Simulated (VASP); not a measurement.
# SnPbO2 in VASP: notebook

SnPbO2 is run at these levels: PBE; tasks: single point.

All numbers are computed with VASP 6.6.1; they aren't measurements. Logs are shortened: lines on timing, memory, paths and dates and some standing lists are left out, and cuts for length are marked.

### 1 The cell of the first run

The structure is tetragonal, space group P4mm (No. 99). Conventional cell: a = 3.948 Å, b = 3.948 Å, c = 5.111 Å, α = 90.00°, β = 90.00°, γ = 90.00°. Sn (site symmetry 4mm) has 4 O at 2.24 Å within 3.0 Å. Pb (site symmetry 4mm) has 4 O at 2.37 Å within 3.1 Å. Within 3.0 Å of O (site symmetry 2mm) lie 2 Sn at 2.24 Å and 2 Pb at 2.37 Å and 4 O at 2.79 Å.

### 2 Single point, PBE

Input file INCAR:

```
PREC     = Accurate       # precision mode
ENCUT    = 910            # plane-wave cutoff, eV
EDIFF    = 1E-6           # SCF threshold, eV
ISMEAR   = 0              # smearing method
SIGMA    = 0.15           # smearing width, eV
LREAL    = False          # projectors in reciprocal space
LASPH    = True           # aspherical terms in the spheres
NELM     = 120            # most SCF steps
ALGO     = Normal         # electronic algorithm
ISIF     = 2              # what is computed and relaxed
LWAVE    = False          # write WAVECAR
LCHARG   = False          # write CHGCAR
GGA      = PE             # functional
NBANDS   = 28             # bands
GGA_COMPAT= False
```

Input file KPOINTS:

```
regular mesh
0
Gamma
  4 4 3
```

Input file POSCAR:

```
SnPbO2
1.0
    3.9477335455      0.0000000000      0.0000000000
    0.0000000000      3.9477335455      0.0000000000
    0.0000000000      0.0000000000      5.1112440067
Sn Pb O
1 1 2
Direct
    0.0000000000      0.0000000000      0.2164748049
    0.5000000000      0.5000000000      0.7541470136
    0.0000000000      0.5000000000      0.0096890908
    0.5000000000      0.0000000000      0.0096890908
```

Potentials or basis: VASP PAW PBE potentials, release 64 (Sn_d, Pb_d, O_h).

Command:

```
cat potpaw_PBE.64/Sn_d/POTCAR potpaw_PBE.64/Pb_d/POTCAR potpaw_PBE.64/O_h/POTCAR > POTCAR
mpirun -np 1 vasp_std > vasp.out
```

OUTCAR:

```text
PREC = Accurate
   ENCUT = 910
   EDIFF = 1E-6
   ISMEAR = 0
   LREAL = False
   LASPH = True
   NELM = 120
   ISIF = 2
   GGA = PE

 ion  position               nearest neighbor table
   1  0.000  0.000  0.216-   3 2.24   4 2.24   3 2.24   4 2.24   2 3.66   2 3.66   2 3.66   2 3.66
                             2 3.92   2 3.92   2 3.92   2 3.92
   2  0.500  0.500  0.754-   3 2.37   4 2.37   4 2.37   3 2.37   1 3.66   1 3.66   1 3.66   1 3.66
                             1 3.92   1 3.92   1 3.92   1 3.92
   3  0.000  0.500  0.010-   1 2.24   1 2.24   2 2.37   2 2.37
   4  0.500  0.000  0.010-   1 2.24   1 2.24   2 2.37   2 2.37

  LATTYP: Found a simple tetragonal cell.
 ALAT       =     3.9477335455
 C/A-ratio  =     1.2947287216

  Lattice vectors:

 A1 = (   3.9477335455,   0.0000000000,   0.0000000000)
 A2 = (   0.0000000000,   3.9477335455,   0.0000000000)
 A3 = (   0.0000000000,   0.0000000000,   5.1112440067)

Analysis of symmetry for initial positions (statically):
=====================================================================
 Subroutine PRICEL returns:
 Original cell was already a primitive cell.

 Routine SETGRP: Setting up the symmetry group for a
 simple tetragonal supercell.

 Subroutine GETGRP returns: Found  8 space group operations
 (whereof  8 operations were pure point group operations)
 out of a pool of 16 trial point group operations.

The static configuration has the point symmetry C_4v.

Analysis of symmetry for dynamics (positions and initial velocities):
=====================================================================
 Subroutine PRICEL returns:
 Original cell was already a primitive cell.

 Routine SETGRP: Setting up the symmetry group for a
 simple tetragonal supercell.

 Subroutine GETGRP returns: Found  8 space group operations
 (whereof  8 operations were pure point group operations)
 out of a pool of 16 trial point group operations.

The dynamic configuration has the point symmetry C_4v.

 Subroutine INISYM returns: Found  8 space group operations
 (whereof  8 operations are pure point group operations),
 and found     1 'primitive' translations

----------------------------------------------------------------------------------------

[... 79 lines left out ...]
   LSORBIT =      F    spin-orbit coupling
   LASPH  =      T    aspherical Exc in radial PAW
   ENCUT  =  910.0 eV  66.88 Ry    8.18 a.u.   9.71  9.71 12.57*2*pi/ulx,y,z
   NELM   =    120;   NELMIN=  2; NELMDL= -5     # of ELM steps
   EDIFF  = 0.1E-05   stopping-criterion for ELM
   LREAL  =      F    real-space projection
   EDIFFG = 0.1E-04   stopping-criterion for IOM
   NSW    =      0    number of steps for IOM
   IBRION =     -1    ionic relax: 0-MD 1-quasi-New 2-CG
   NFREE  =      0    steps in history (QN), initial steepest desc. (CG)
   ISIF   =      2    stress and relaxation
   ISYM   =      2    0-nonsym 1-usesym 2-fastsym
   POTIM  = 0.5000    time-step for ionic-motion
   TEBEG  =    0.0;   TEEND  =   0.0 temperature during run
   PSTRESS=    0.0 pullay stress
   NELECT =      40.0000    total number of electrons
   NUPDOWN=      -1.0000    fix difference up-down
   EMIN   =  10.00;   EMAX   =-10.00  energy-range for DOS
   EFERMI =   0.00;   METHOD = LEGACY
   ISMEAR =     0;   SIGMA  =   0.15  broadening in eV -4-tet -1-fermi 0-gaus
   EFERMI_NEDOS =   21; number of points for ismear=-14 and -15
   IALGO  =     38    algorithm
   IMIX   =      4    mixing-type and parameters
     AMIX     =   0.40;   BMIX     =  1.00
     AMIX_MAG =   1.60;   BMIX_MAG =  1.00
  volume/ion in A,a.u.               =      19.91       134.39
  Fermi-wavevector in a.u.,A,eV,Ry     =   1.301230  2.458968 23.037378  1.693200
  Thomas-Fermi vector in A             =   2.432377
   LORBIT       =      0    0 simple, 1 ext, 2 COOP (PROOUT), +10 PAW based schemes
   GGA     = PE    functional components
   LHFCALC =     F    Hartree Fock is set to
   AEXX    =    0.0000 exact exchange contribution
   IVDW    =     0    specifies the selected vdW correction
   LEPSILON=     F    determine dielectric tensor
   LRPA    =     F    only Hartree local field effects (RPA)
 non-spin polarized calculation
 Gauss-broadening in eV      SIGMA  =   0.15
  energy-cutoff  :      910.00
  volume of cell :       79.66
 maximum number of plane-waves:      4996
 NGX is ok and might be reduce to    40
   NGX = 19   NGY = 19   NGZ = 25

 number of electron      40.0000007 magnetization

 Free energy of the ion-electron system (eV)
  ---------------------------------------------------
  ext. energy  EPLUGINS =         0.00000000
  ---------------------------------------------------
  free energy    TOTEN  =       -22.16995213 eV

  energy without entropy =      -22.16995195  energy(sigma->0) =      -22.16995204

 E-fermi :   5.9529     XC(G=0):  -9.7017

 val. band max:        5.4811996536   @ k =   0.0000   0.0000   0.0000
 cond. band min:       6.4401222122   @ k =   0.5000   0.5000   0.0000
 fundamental gap:      0.9589225586
 Fermi energy:         5.9528804701

 k-point     1 :       0.0000    0.0000    0.0000
  band No.  band energies     occupation
      1     -15.5554      2.00000
      2     -15.3122      2.00000
      3     -15.3119      2.00000
      4     -15.3119      2.00000
      5     -15.2824      2.00000
      6     -13.2826      2.00000
[... 361 lines left out ...]
     27      14.7462      0.00000
     28      15.0925      0.00000

------------------------ aborting loop because EDIFF is reached ----------------------------------------

  FORCE on cell =-STRESS in cart. coord.  units (eV):
  Direction    XX          YY          ZZ          XY          YZ          ZX
  --------------------------------------------------------------------------------------
  -------------------------------------------------------------------------------------
  Total        0.0090058      0.0090058      0.1235929      0.0000000      0.0000000      0.0000000
  in kB        0.1811384      0.1811384      2.4858893      0.0000000      0.0000000      0.0000000
  external PRESSURE =       0.9493887 kB  Pullay stress =       0.0000000 kB

 VOLUME and BASIS-vectors are now :
 -----------------------------------------------------------------------------
  energy-cutoff  :      910.00
  volume of cell :       79.66
      direct lattice vectors                 reciprocal lattice vectors
     3.947733546  0.000000000  0.000000000     0.253309903  0.000000000  0.000000000
     0.000000000  3.947733546  0.000000000     0.000000000  0.253309903  0.000000000
     0.000000000  0.000000000  5.111244007     0.000000000  0.000000000  0.195647087

 POSITION                                       TOTAL-FORCE (eV/Angst)
 -----------------------------------------------------------------------------------
      0.00000      0.00000      1.10646         0.000000     -0.000000     -0.020169
      1.97387      1.97387      3.85463         0.000000      0.000000      0.009656
      0.00000      1.97387      0.04952         0.000000     -0.000000      0.005256
      1.97387      0.00000      0.04952         0.000000     -0.000000      0.005256
 -----------------------------------------------------------------------------------
    total drift:                               -0.000000      0.000000      0.000201

  FREE ENERGIE OF THE ION-ELECTRON SYSTEM (eV)
  ---------------------------------------------------
  free  energy   TOTEN  =       -22.1699521300 eV

  energy  without entropy=      -22.1699519483  energy(sigma->0) =      -22.16995204
```

stdout:

```text
POSCAR found type information on POSCAR SnPbO
 POSCAR found :  3 types and       4 ions
 scaLAPACK will be used
 LDA part: xc-table for (Slater+PW92), standard interpolation
 POSCAR, INCAR and KPOINTS ok, starting setup
 FFT: planning ... GRIDC
 FFT: planning ... GRID_SOFT
 FFT: planning ... GRID
 WAVECAR not read
 entering main loop
```

Wall time 95 s (1 thread of AMD EPYC 7R43 (Zen 3), shared host); peak memory 0.24 GiB.

What came out:

- Free energy: -22.1700 eV
- Pressure: 0.1 GPa
- Largest force: 0.020 eV/Å
- Band gap on the k mesh: 0.96 eV (least direct gap 2.04 eV)

Forces on the atoms (eV/Å):
```
Sn   0.000  0.000 -0.020
Pb   0.000  0.000  0.010
O    0.000  0.000  0.005
O    0.000  0.000  0.005
```

Caveat: the cutoff is under 1.25 times the usual one of these potentials, so pressure, stress and relaxed cells hold a basis-set (Pulay) error; spin-orbit coupling is left out, which moves the levels of the heavy elements; an odd mesh through Γ misses points on the zone boundary, where band edges can lie.

### 3 Single point, PBE

This run uses another cell than the first one, of 20.33 Å³/atom.

Input file INCAR:

```
ALGO = Normal ; EDIFF = 1E-6
ENCUT = 910 ; GGA = PE
GGA_COMPAT = F ; ISIF = 2
ISMEAR = 0 ; LASPH = T
LCHARG = F ; LREAL = F
LWAVE = F ; NBANDS = 28
NELM = 120 ; PREC = Accurate
SIGMA = 0.02
```

Input file KPOINTS:

```
k-points
0
Gamma
  8 8 6
```

Input file POSCAR:

```
SnPbO2
1.0
    3.9458024472      0.0000000000      0.0000000000
    0.0000000000      3.9458024472      0.0000000000
    0.0000000000      0.0000000000      5.2225437386
Sn Pb O
1 1 2
Direct
    0.0000000000      0.0000000000      0.2120841189
    0.5000000000      0.5000000000      0.7596287094
    0.0000000000      0.5000000000      0.0091435859
    0.5000000000      0.0000000000      0.0091435859
```

Potentials or basis: VASP PAW PBE potentials, release 64 (Sn_d, Pb_d, O_h).

Command:

```
cat potpaw_PBE.64/Sn_d/POTCAR potpaw_PBE.64/Pb_d/POTCAR potpaw_PBE.64/O_h/POTCAR > POTCAR
mpirun -np 1 vasp_std > vasp.out
```

Run time: 3.4 min. Hardware: 1 thread of AMD EPYC 7R43 (Zen 3), shared host; peak memory 0.45 GiB.

The run converged. Its results:

```yaml
Free_energy: -22.1772 eV
Pressure: 0.0 GPa
Largest_force: 0.054 eV/Å
Band_gap_on_the_k_mesh: 1.08 eV (least direct gap 2.05 eV)
```

Forces on the atoms (eV/Å):
```
Sn   0.000  0.000  0.054
Pb   0.000  0.000 -0.039
O    0.000  0.000 -0.007
O    0.000  0.000 -0.007
```

Levels at points of the mesh, in eV from the valence-band top:
```tsv
k point	band 17	band 18	band 19	band 20	band 21	band 22	band 23	band 24
(0.00, 0.00, 0.00)	-2.28	-2.09	-2.09	0.00	2.05	4.57	5.33	5.33
(0.50, 0.00, 0.00)	-3.64	-3.26	-2.12	-1.57	3.09	3.20	5.62	6.20
(0.50, 0.50, 0.00)	-2.29	-1.68	-1.33	-1.07	1.08	1.08	4.59	5.33
(0.00, 0.00, 0.50)	-2.31	-2.10	-2.10	-1.32	1.86	3.88	3.88	4.15
(0.50, 0.00, 0.50)	-3.85	-3.23	-1.61	-0.76	2.63	2.78	5.87	6.25
(0.50, 0.50, 0.50)	-2.81	-1.68	-1.51	-1.33	3.08	3.08	4.12	4.12
```

Caveat: the cutoff is under 1.25 times the usual one of these potentials, so pressure, stress and relaxed cells hold a basis-set (Pulay) error; spin-orbit coupling is left out, which moves the levels of the heavy elements.

### 4 Single point, PBE

Input file INCAR:

```
PREC = Accurate
ENCUT = 520
EDIFF = 1E-6
ISMEAR = 0
SIGMA = 0.1
LREAL = F
LASPH = T
NELM = 100
ALGO = Normal
ISIF = 2
LWAVE = F
LCHARG = T
GGA = PE
LELF = T
LVHAR = T
NBANDS = 50
```

Input file KPOINTS:

```
regular mesh
0
Gamma
  4 4 2
```

Input file POSCAR:

```
SnPbO2
1.0
    0.0000000000      3.9458024472      0.0000000000
    0.0000000000      0.0000000000      5.2225437386
    7.8916048945      0.0000000000      0.0000000000
Sn Pb O
2 2 4
Direct
    0.0000000000      0.2120841189      0.5000000000
    1.0000000000      0.2120841189      0.0000000000
    0.5000000000      0.7596287094      0.2500000000
    0.5000000000      0.7596287094      0.7500000000
    0.5000000000      0.0091435859      0.5000000000
    0.5000000000      0.0091435859      1.0000000000
    0.0000000000      0.0091435859      0.2500000000
    0.0000000000      0.0091435859      0.7500000000
```

Potentials or basis: VASP PAW PBE potentials, release 64 (Sn_d, Pb_d, O).

Command:

```
cat potpaw_PBE.64/Sn_d/POTCAR potpaw_PBE.64/Pb_d/POTCAR potpaw_PBE.64/O/POTCAR > POTCAR
mpirun -np 1 vasp_std > vasp.out
```

It took 85 s on 1 thread of AMD EPYC 9R45 (Zen 5), shared host; peak memory 0.3 GiB.

Results (log left out):

* Free energy: -44.3192 eV
* Pressure: 0.2 GPa
* Largest force: 0.057 eV/Å
* Band gap on the k mesh: 1.08 eV

Forces on the atoms (eV/Å):
```
Sn   0.000  0.000  0.057
Sn   0.000  0.000  0.057
Pb   0.000  0.000 -0.038
Pb   0.000  0.000 -0.038
O    0.000  0.000 -0.009
O    0.000  0.000 -0.009
O    0.000  0.000 -0.009
O    0.000  0.000 -0.009
```

Levels at points of the mesh, in eV from the valence-band top:
| k point | band 37 | band 38 | band 39 | band 40 | band 41 | band 42 | band 43 | band 44 |
| --- | --- | --- | --- | --- | --- | --- | --- | --- |
| (0.00, 0.00, 0.00) | -2.09 | -2.09 | -1.57 | 0.00 | 2.05 | 3.09 | 3.20 | 4.57 |
| (0.50, 0.00, 0.00) | -1.68 | -1.57 | -1.32 | -1.07 | 1.08 | 1.08 | 3.09 | 3.20 |
| (0.00, 0.50, 0.00) | -2.10 | -1.61 | -1.32 | -0.76 | 1.85 | 2.63 | 2.78 | 3.87 |
| (0.50, 0.50, 0.00) | -1.61 | -1.51 | -1.32 | -0.76 | 2.63 | 2.78 | 3.08 | 3.08 |
| (0.00, 0.00, 0.50) | -2.43 | -2.43 | -0.25 | -0.25 | 3.31 | 3.31 | 3.37 | 3.37 |
| (0.50, 0.00, 0.50) | -1.82 | -1.82 | -1.39 | -1.39 | 2.25 | 2.25 | 2.37 | 2.37 |
| (0.00, 0.50, 0.50) | -1.69 | -1.69 | -0.96 | -0.96 | 2.10 | 2.10 | 2.99 | 2.99 |
| (0.50, 0.50, 0.50) | -1.93 | -1.93 | -1.06 | -1.06 | 2.91 | 2.91 | 3.17 | 3.17 |

Caveat: spin-orbit coupling is left out, which moves the levels of the heavy elements.

(Part 1 of 2 ends here.)
